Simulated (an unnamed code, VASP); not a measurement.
## One calculation of WS2, two programs

Contents of POSCAR:

```
WS2
1.0
    3.1699447091      0.0000000000      0.0000000000
   -1.5849723546      2.7452526467      0.0000000000
    0.0000000000      0.0000000000     12.4911158352
W S
2 4
Direct
    0.3333333333      0.6666666667      0.2500000000
    0.6666666667      0.3333333333      0.7500000000
    0.3333333333      0.6666666667      0.6248924628
    0.6666666667      0.3333333333      0.1248924628
    0.3333333333      0.6666666667      0.8751075372
    0.6666666667      0.3333333333      0.3751075372
```

INCAR.step1

```
SYSTEM = WS2
PREC = Accurate
ENCUT = 520
EDIFF = 1E-5
ISMEAR = 0
SIGMA = 0.01
LREAL = .FALSE.
LASPH = .TRUE.
NELM = 60
ALGO = Normal
ISIF = 2
LWAVE = .TRUE.
LCHARG = .FALSE.
GGA = PE
NBANDS = 35
KPAR = 4
```

INCAR.step2

```
SYSTEM = WS2
PREC = Accurate
ENCUT = 520
EDIFF = 1E-6
ISMEAR = 0
SIGMA = 0.01
LREAL = .FALSE.
LASPH = .TRUE.
NELM = 60
ALGO = Normal
ISIF = 2
LWAVE = .FALSE.
LCHARG = .FALSE.
GGA = PE
LHFCALC = .TRUE.
HFSCREEN = 0.2079
PRECFOCK = Fast
ISTART = 1
NBANDS = 35
KPAR = 4
```

Contents of KPOINTS:

```
regular mesh
0
G
  6 6 2
  0 0 0
```

Input for the unnamed code:

```yaml
crystal:
  lattice:
    - [3.1699447091, 0.0, 0.0]
    - [-1.5849723546, 2.7452526467, 0.0]
    - [0.0, 0.0, 12.4911158352]
  atoms:
    - { symbol: W, position: [0.3333333333, 0.6666666667, 0.25] }
    - { symbol: W, position: [0.6666666667, 0.3333333333, 0.75] }
    - { symbol: S, position: [0.3333333333, 0.6666666667, 0.6248924628] }
    - { symbol: S, position: [0.6666666667, 0.3333333333, 0.1248924628] }
    - { symbol: S, position: [0.3333333333, 0.6666666667, 0.8751075372] }
    - { symbol: S, position: [0.6666666667, 0.3333333333, 0.3751075372] }
kpoints:
  mp_grid: { grid: [6, 6, 2] }
  band_path:
    path:
      - [0.0, 0.0, 0.0]
      - [0.5, 0.0, 0.0]
      - [0.3333333333, 0.3333333333, 0.0]
      - [0.0, 0.0, 0.5]
      - [0.5, 0.0, 0.5]
      - [0.3333333333, 0.3333333333, 0.5]
      - [0.1666666667, 0.1666666667, 0.0]
    npoints: 1
hamiltonian:
  xc: hse06
scf:
  occupations: { method: fixed }
  n_extra_bands: 5
output:
  forces: true
  stress: true
  eigenvalues: true
  write_density: true
  write_potential: true
  elf: true
  volumetric_format: npy
```

Alike in both runs: task single point; functional HSE06; k mesh 6 × 6 × 2; no spin polarisation.

```csv
,VASP,unnamed code
version,VASP 6.6.1,unnamed code
potentials or method,"VASP PAW PBE potentials, release 64 (W_sv, S)","plane waves, PAW"
plane-wave cutoff (eV),520,420
occupations,"gaussian, width 0.01 eV",fixed
valence electrons in the cell,52,52
```

|  | VASP | unnamed code | unnamed code less VASP |
| --- | --- | --- | --- |
| gap on the k mesh at the Fermi level (eV) | 1.60 | 1.58 | -0.015 |
| pressure (GPa) | -1.7 | -1.2 | +0.51 |
| traceless stress, the component that is largest in VASP (GPa) | 0.71 | 0.82 | +0.110 |
| rms of the force components (eV/Å) | 0.162 | 0.135 | -0.0266 |

Atom by atom the forces differ by 0.027 eV/Å (rms over components). The unnamed code's warnings: stress exchange threshold loose, stress scf threshold loose.

Spin-orbit coupling is off throughout.

How long it took:

- unnamed code: 63 s of wall time on 4 threads of an Arm Neoverse V1, started by `dft run input.yaml --threads 4 --pin off --max-ram 9216MiB --backend cpu --events-out ev --progress --plain --runs-dir out`.

Each time is that of a single run on a shared host, so it is rough. A run may also have computed things that aren't shown. The unnamed code was a development build. These times show the scale of the cost.
